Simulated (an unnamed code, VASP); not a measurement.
**Al3BP4 in VASP and in the unnamed code**

```
Al B P
1.0
     7.43129    0.00000    0.00000
     0.00000    6.43303    0.00000
     0.00000    0.00000    6.11944
Al B P
6 2 8
Direct
  0.50000 0.84648 0.99766
  0.74751 0.67278 0.49896
  0.25249 0.67278 0.49896
  0.00000 0.15352 0.49766
  0.24751 0.32722 0.99896
  0.75249 0.32722 0.99896
  0.00000 0.82881 0.99839
  0.50000 0.17119 0.49839
  0.00000 0.82135 0.32782
  0.22102 0.68077 0.88772
  0.77898 0.68077 0.88772
  0.50000 0.87863 0.38775
  0.50000 0.17865 0.82782
  0.72102 0.31923 0.38772
  0.27898 0.31923 0.38772
  0.00000 0.12137 0.88775
```

Alike in both runs: functional PBE; k mesh 4 × 4 × 6; occupations gaussian, width 0.02 eV; no spin polarisation.

The unnamed code relaxed the structure, and its values are those at the end. VASP's run is a single point on that final structure, the one shown.

|  | VASP | unnamed code |
| --- | --- | --- |
| version | VASP 6.6.1 | unnamed code |
| potentials or method | VASP PAW PBE potentials, release 64 (Al, B, P) | scalar-relativistic, plane waves, PAW |
| plane-wave cutoff (eV) | 520 | 420 |
| valence electrons in the cell | 64 | 64 |

|  | VASP | unnamed code | unnamed code less VASP |
| --- | --- | --- | --- |
| gap on the k mesh at the Fermi level (eV) | 1.30 | 1.30 | 0.000 |
| least direct gap on the mesh (eV) | 1.41 | 1.41 | +0.003 |
| pressure (GPa) | -0.1 | 0.0 | +0.11 |
| rms of the force components (eV/Å) | 0.004 | 0.004 | +0.0003 |

Run times:

|  | VASP | unnamed code |
| --- | --- | --- |
| wall time | not given | 83 s |
| run on | 1 core | 1 thread |
| processor | Intel Xeon 6975P-C (Granite Rapids) | Intel Xeon 6975P-C (Granite Rapids) |
| launch command | `mpirun -np 1 vasp_std > vasp.out` | `dft run input.yaml --threads 1 --pin off --max-ram 2560MiB --backend cpu --events-out ev --progress --plain --runs-dir out` |

Each time is that of a single run on a host shared with other jobs, which can slow it. The unnamed code's time covers its whole relaxation, of 3 steps. The unnamed code was a development build.
